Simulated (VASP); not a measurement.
# Ni (Pm-3m) in VASP: a series of runs, part 2 of 2

VASP 6.6.1. Earlier steps stand in the parts before.

### Step 6. Relaxation of cell and atoms, PBE, collinear spin, ferromagnetic start

This run uses another cell than the first one, of 11.12 Å³/atom.

INCAR

```
SYSTEM = Ni
PREC = Accurate
ENCUT = 600
EDIFF = 1E-7
ISMEAR = -1
SIGMA = 0.05
LREAL = .False.
LASPH = .True.
NELM = 150
ALGO = Normal
ISIF = 3
LWAVE = .False.
LCHARG = .False.
ISPIN = 2
MAGMOM = 1.5
LORBIT = 11
LMAXMIX = 4
GGA = PE
IBRION = 2
NSW = 100
EDIFFG = -0.005
```

KPOINTS

```
regular mesh
0
Gamma
  16 16 16
  0 0 0
```

POSCAR

```
Ni
1.0
    2.2322827293      0.0000000000      0.0000000000
    0.0000000000      2.2322827293      0.0000000000
    0.0000000000      0.0000000000      2.2322827293
Ni
1
Direct
    0.0000000000      0.0000000000      0.0000000000
```

Potentials or basis: VASP PAW PBE potentials, release 64 (Ni).

On the command line:

```sh
> cat potpaw_PBE.64/Ni/POTCAR > POTCAR
> mpirun -np 1 vasp_std > vasp.out
```

OUTCAR:

```text
SYSTEM = Ni
   PREC = Accurate
   ENCUT = 600
   EDIFF = 1E-7
   ISMEAR = -1
   LREAL = .False.
   LASPH = .True.
   NELM = 150
   ISIF = 3
   ISPIN = 2
   LORBIT = 11
   GGA = PE
   IBRION = 2
   NSW = 100
   EDIFFG = -0.005

 ion  position               nearest neighbor table
   1  0.000  0.000  0.000-

  LATTYP: Found a simple cubic cell.
 ALAT       =     2.2322827293

  Lattice vectors:

 A1 = (   2.2322827293,   0.0000000000,   0.0000000000)
 A2 = (   0.0000000000,   2.2322827293,   0.0000000000)
 A3 = (   0.0000000000,   0.0000000000,   2.2322827293)

Analysis of symmetry for initial positions (statically):
=====================================================================
 Subroutine PRICEL returns:
 Original cell was already a primitive cell.

 Routine SETGRP: Setting up the symmetry group for a
 simple cubic supercell.

 Subroutine GETGRP returns: Found 48 space group operations
 (whereof 48 operations were pure point group operations)
 out of a pool of 48 trial point group operations.

The static configuration has the point symmetry O_h .

Analysis of symmetry for dynamics (positions and initial velocities):
=====================================================================
 Subroutine PRICEL returns:
 Original cell was already a primitive cell.

 Routine SETGRP: Setting up the symmetry group for a
 simple cubic supercell.

 Subroutine GETGRP returns: Found 48 space group operations
 (whereof 48 operations were pure point group operations)
 out of a pool of 48 trial point group operations.
[... 340 lines left out ...]

 number of electron      10.0000019 magnetization      -0.5392683

 Free energy of the ion-electron system (eV)
  ---------------------------------------------------
  ext. energy  EPLUGINS =         0.00000000
  ---------------------------------------------------
  free energy    TOTEN  =        -4.78282577 eV

  energy without entropy =       -4.76718781  energy(sigma->0) =       -4.77500679

 E-fermi :   7.4489     XC(G=0): -12.3056

 val. band max:        7.4485498030   @ k =   0.3750   0.1875   0.0000
 cond. band min:       7.4517680165   @ k =   0.2500   0.1250   0.1250
 fundamental gap:      0.0032182135
 Fermi energy:         7.4488997741

 spin component 1

 k-point     1 :       0.0000    0.0000    0.0000
  band No.  band energies     occupation
      1      -0.5076      1.00000
      2       4.3094      1.00000
      3       4.3094      1.00000
      4       7.7247      0.00400
      5       7.7247      0.00400
      6       7.7247      0.00400
      7      26.9182      0.00000
      8      26.9182      0.00000
      9      26.9182      0.00000
     10      30.7296      0.00000
[... 287 lines left out ...]
 k-point    24 :       0.5000    0.1250    0.0000
  band No.  band energies     occupation
      1       4.1534      1.00000
      2       4.9783      1.00000
      3       5.3612      1.00000
      4       6.6897      1.00000
      5       7.6718      0.01145
      6       7.9766      0.00003
      7      11.4508      0.00000
      8      28.8357      0.00000
      9      30.2936      0.00000
     10      33.4131      0.00000

 [... further k-points ...]

 spin component 2

 k-point     1 :       0.0000    0.0000    0.0000
  band No.  band energies     occupation
      1      -0.5305      1.00000
      2       3.8721      1.00000
      3       3.8721      1.00000
      4       7.0711      0.99948
      5       7.0711      0.99948
      6       7.0711      0.99948
      7      26.8444      0.00000
      8      26.8444      0.00000
      9      26.8444      0.00000
     10      30.6409      0.00000
[... 327 lines left out ...]
  FREE ENERGIE OF THE ION-ELECTRON SYSTEM (eV)
  ---------------------------------------------------
  free  energy   TOTEN  =        -4.7828257690 eV

  energy  without entropy=       -4.7671878062  energy(sigma->0) =       -4.77500679

 reached required accuracy - stopping structural energy minimisation

 total charge

# of ion       s       p       d       tot
------------------------------------------
    1        0.508   0.385   8.354   9.247

 magnetization (x)

# of ion       s       p       d       tot
------------------------------------------
    1        0.000   0.002  -0.546  -0.544
```

OSZICAR:

```text
N       E                     dE             d eps       ncg     rms          rms(c)
DAV:   1     0.308180446377E+02    0.30818E+02   -0.53266E+03  6730   0.145E+03
DAV:   2    -0.459678904629E+01   -0.35415E+02   -0.33872E+02  6680   0.182E+02
DAV:   3    -0.536296335709E+01   -0.76617E+00   -0.76269E+00  7474   0.330E+01
[... 114 lines left out ...]
DAV:   1    -0.478288904898E+01   -0.66264E-04   -0.86699E-04  7286   0.476E-01    0.685E-02
DAV:   2    -0.478285371071E+01    0.35338E-04   -0.99836E-04  7268   0.450E-01    0.444E-02
DAV:   3    -0.478282685627E+01    0.26854E-04   -0.18746E-04  7258   0.204E-01    0.991E-03
DAV:   4    -0.478282577984E+01    0.10764E-05   -0.85021E-07  7388   0.887E-03    0.557E-03
DAV:   5    -0.478282567085E+01    0.10899E-06   -0.31921E-07  4940   0.415E-03    0.118E-03
DAV:   6    -0.478282576898E+01   -0.98132E-07   -0.18530E-08  3314   0.157E-03
  17 F= -.47828258E+01 E0= -.47750068E+01  d E =-.946599E-05  mag=    -0.5393
```

Wall time 5.7 min (1 thread of Intel Xeon 8259CL, shared host); peak memory 0.17 GiB.

What came out:

| Item | Value |
| --- | --- |
| Free energy | -4.7828 eV |
| Relaxed volume | 12.62 Å³/atom |
| Relaxed cell | a = 2.328 Å, b = 2.328 Å, c = 2.328 Å, α = 90.00°, β = 90.00°, γ = 90.00° |
| Space group after relaxing (to 0.1 Å) | Pm-3m (No. 221) |
| Energy gained by relaxing | 99.5 meV/atom |
| Ionic steps | 17 |
| Pressure after relaxing | 0.0 GPa |
| Net moment | -0.54 μB per cell |
| Site moments | Ni -0.54 μB |
| Valence electrons inside the program's atomic spheres | Ni 9.25 |

Step by step:
| step | energy change (eV) | largest force (eV/Å) | pressure (GPa) | volume (Å³) |
| --- | --- | --- | --- | --- |
| 1 | 0.0000 | 0.0000 | 24.12 | 11.12 |
| 2 | -0.0440 | 0.0000 | -10.91 | 14.04 |
| 3 | -0.0995 | 0.0000 | -0.14 | 12.63 |
| 4 | -0.0995 | 0.0000 | 0.21 | 12.60 |
| 5 | -0.0995 | 0.0000 | 0.21 | 12.60 |
| 6 | -0.0995 | 0.0000 | 0.20 | 12.60 |
| 7 | -0.0995 | 0.0000 | 0.20 | 12.60 |
| 8 | -0.0995 | 0.0000 | 0.19 | 12.60 |
| 9 | -0.0995 | 0.0000 | 0.18 | 12.60 |
| 10 | -0.0995 | 0.0000 | 0.16 | 12.60 |
| 11 | -0.0995 | 0.0000 | 0.11 | 12.60 |
| 12 | -0.0995 | 0.0000 | 0.19 | 12.60 |
| 13 | -0.0995 | 0.0000 | 0.19 | 12.60 |
| 14 | -0.0995 | 0.0000 | 0.18 | 12.60 |
| 15 | -0.0995 | 0.0000 | 0.17 | 12.60 |
| 16 | -0.0995 | 0.0000 | 0.13 | 12.61 |
| 17 | -0.0995 | 0.0000 | 0.03 | 12.62 |

Final structure:
```
CELL_PARAMETERS angstrom
2.32792 0.00000 0.00000
0.00000 2.32792 0.00000
0.00000 0.00000 2.32792
ATOMIC_POSITIONS crystal
Ni 0.00000 0.00000 0.00000
```

### Step 7. Summary

```tsv
task	level	potentials or basis	spin	cell	cutoff (eV)	gap on the mesh (eV)	pressure (GPa)	moment (μB)
single point	PBE	VASP PAW PBE potentials, release 64 (Ni)	off	a = 2.329 Å, 1 atom	520	none	-1.0	-
single point	PBE	VASP PAW PBE potentials, release 64 (Ni)	collinear, ferromagnetic start	a = 2.329 Å, 1 atom	520	none	-0.2	0.54
single point	LDA	VASP PAW LDA potentials, release 64 (Ni)	collinear, ferromagnetic start	a = 2.329 Å, 1 atom	520	none	-13.6	0.51
relaxation of cell and atoms	PBE	VASP PAW PBE potentials, release 64 (Ni)	collinear, ferromagnetic start	relaxed from a = 2.232 Å, 1 atom	600	none	0.0	0.54
```

Alike in all rows: k mesh 16 × 16 × 16; smearing fermi-dirac 0.05 eV.

Caveats: the cell stands under tension (at least some runs).

Absolute energies hang on the potentials; compare differences alone.
